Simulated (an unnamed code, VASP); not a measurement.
**Two plane-wave programs on MgSe**

```xyz
2
Lattice="0.0000 2.9358 2.9358 2.9358 0.0000 2.9358 2.9358 2.9358 0.0000" Properties=species:S:1:pos:R:3 pbc="T T T"
Mg    0.0000    0.0000    0.0000
Se    1.4679    1.4679    1.4679
```

Alike in both runs: task single point; functional LDA; k mesh 8 × 8 × 8; no spin polarisation.

```csv
,VASP,unnamed code
version,VASP 6.6.1,unnamed code
potentials or method,"VASP PAW LDA potentials, release 64 (Mg, Se), cutoff 600 eV","scalar-relativistic, plane waves, PAW"
occupations,"gaussian, width 0.01 eV",fixed
valence electrons in the cell,8,26
```

VASP gave:

- gap on the k mesh at the Fermi level (eV): 2.57
- least direct gap on the mesh (eV): 2.57
- pressure (GPa): -0.2

Question: Which values does the unnamed code return?

Answer: gap on the k mesh at the Fermi level (eV): 2.55; least direct gap on the mesh (eV): 2.55; pressure (GPa): 0.0.

The unnamed code warns that its potentials were made for another functional, while VASP's fit it. LDA's correlation is that of Perdew and Zunger in VASP and of Perdew and Wang (1992) in the unnamed code. VASP's potentials hold 8 valence electrons a cell and the unnamed code's 26, so a difference there can come from the potentials and not from the codes.

Cost of the runs:

- unnamed code: 0.43 s of wall time on 4 threads of an AMD EPYC 9R45 (Zen 5), started by `dft run input.yaml --threads 4 --pin off --max-ram 10240MiB --backend cpu --events-out ev --progress --plain --runs-dir out`.

Each time is that of a single run on a shared host, so it is rough. A time includes anything else that the run computed. The unnamed code was a development build.
